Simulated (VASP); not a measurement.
Input of a VASP 6.6.1 run:

File INCAR:

```
SYSTEM = MgSnO2
PREC = Accurate ; ENCUT = 600
EDIFF = 1E-6 ; ISMEAR = 0
SIGMA = 0.1 ; LREAL = .FALSE.
LASPH = .TRUE. ; NELM = 120
ALGO = Normal ; ISIF = 2
LWAVE = .FALSE. ; LCHARG = .FALSE.
GGA = PE ; NBANDS = 46
GGA_COMPAT = .FALSE.
```

The input KPOINTS:

```
regular mesh
0
G
  6 6 1
  0 0 0
```

POSCAR

```
MgSnO2
1.0
    3.1504536219      0.0131480527      0.4059794272
   -1.5716936790      2.7301350437     -0.4098598713
    1.5139593869     -0.8573131924     12.7843792260
Mg Sn O
2 2 4
Direct
    0.0000392184      0.0000423417      0.9999983512
    0.0000072730      0.0000877453      0.5000041636
    0.5005437604      0.5003568677      0.2500021997
    1.4993045226      1.4992682024      0.7499983124
    0.3893232956      0.6108491117      0.4140138252
    0.3894380722      0.6108750525      0.9140127827
    0.6106558729      0.3892272207      0.0859857464
    0.6106879847      0.3892934582      0.5859846188
```

Potentials or basis: VASP PAW PBE potentials, release 64 (Mg_sv, Sn_d, O).

Run with:

```console
$ cat potpaw_PBE.64/Mg_sv/POTCAR potpaw_PBE.64/Sn_d/POTCAR potpaw_PBE.64/O/POTCAR > POTCAR
$ mpirun -np 1 vasp_std > vasp.out
```

Q: Estimate the pressure.

A: 0.1 GPa.

Q: Predict the largest force.

A: 0.034 eV/Å.

Q: Predict the band gap on the k mesh.

A: 0.20 eV.

Stress tensor (GPa, compression positive):
```
-0.15  0.01  0.00
 0.01 -0.14  0.03
 0.00  0.03  0.54
```

Caveat: the k points lie up to 0.51 Å⁻¹ apart; the cutoff is under 1.25 times the usual one of these potentials, so pressure, stress and relaxed cells hold a basis-set (Pulay) error; spin-orbit coupling is left out, which moves the levels of the heavy elements; an odd mesh through Γ misses points on the zone boundary, where band edges can lie.

The PBE single point behind this (8 atoms in its input) took 2.8 min of wall time on one MPI rank of AMD EPYC 7R43 (Zen 3). The host was shared with other jobs, which can slow a run.
